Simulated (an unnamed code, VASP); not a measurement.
# Zr3H in VASP and in the unnamed code

```
CELL_PARAMETERS angstrom
3.25742 0.00000 0.00000
-1.62871 2.82101 0.00000
0.00000 0.00000 8.02322
ATOMIC_POSITIONS crystal
Zr 0.00000 0.00000 0.99003
Zr 0.33333 0.66667 0.34703
Zr 0.66667 0.33333 0.66846
H 0.00000 0.00000 0.24448
```

Alike in both runs: functional PBE; k mesh 12 × 12 × 6; occupations gaussian, width 0.1 eV; no spin polarisation.

The unnamed code relaxed the structure, and its values are those at the end. VASP's run is a single point on that final structure, the one shown.

|  | VASP | unnamed code |
| --- | --- | --- |
| version | VASP 6.6.1 | unnamed code |
| potentials or method | VASP PAW PBE potentials, release 64 (Zr_sv, H) | scalar-relativistic, plane waves, PAW |
| plane-wave cutoff (eV) | 520 | 420 |
| valence electrons in the cell | 37 | 37 |

|  | VASP | unnamed code | unnamed code less VASP |
| --- | --- | --- | --- |
| gap on the k mesh at the Fermi level (eV) | none | none | - |
| pressure (GPa) | 0.0 | 0.0 | 0.00 |

A gap of «none» marks a metal or a gap that the smearing closes.

Cost of the runs:

- unnamed code: 37 s of wall time on 1 thread of an Intel Xeon 6975P-C (Granite Rapids), started by `dft run input.yaml --threads 1 --pin off --max-ram 2560MiB --backend cpu --events-out ev --progress --plain --runs-dir out`.

Each time is that of a single run on a host shared with other jobs, which can slow it. The unnamed code's time covers its whole relaxation, of 5 steps. The unnamed code was a development build.
